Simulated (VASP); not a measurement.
Runs of VASP 6.6.1 on NbN. Symmetry: Fm-3m, No. 225, cubic system. The conventional cell has a = 4.382 Å, b = 4.382 Å, c = 4.382 Å, α = 90.00°, β = 90.00°, γ = 90.00°. Within 2.9 Å of Nb (site symmetry m-3m) lie 6 N at 2.19 Å. Within 2.9 Å of N (site symmetry m-3m) lie 6 Nb at 2.19 Å. 

```tsv
spin	fixed moment (μB)	pressure (GPa)	moment (μB)
collinear	1.04	14.7	1.04
collinear	0.52	(a)	0.52
collinear	0.13	7.8	0.13
collinear	0.78	11.9	0.78
collinear	0.39	(c)	0.39
collinear, zero start	0.0	7.9	0.00
collinear	0.91	13.2	0.91
collinear	-	7.9	0.00
collinear	0.26	(b)	0.26
collinear	0.65	10.7	0.65
```

Alike in all rows: task single point; level PBE; potentials or basis VASP PAW PBE potentials, release 64 (Nb_sv, N); cell as given; k mesh 7 × 7 × 7; cutoff (eV) 600; smearing fermi-dirac 0.02 eV.

Estimate the missing entries.

(a) 9.8; (b) 8.1; (c) 8.9.

Caveats: the cell stands under pressure; the total moment is fixed, so each spin has its own Fermi level and the state may be an excited one (at least some runs); the total moment is fixed, so each spin has its own Fermi level (at least some runs).

Timing: 10 timed runs behind this (PBE single point; inputs of 2 atoms) took 17 to 24 s of wall time each (median 19 s), on one MPI rank of Intel Xeon Platinum 8488C (Sapphire Rapids). Launch command: `mpirun -np 1 vasp_std > vasp.out`. The hosts were shared, so the times are rough.
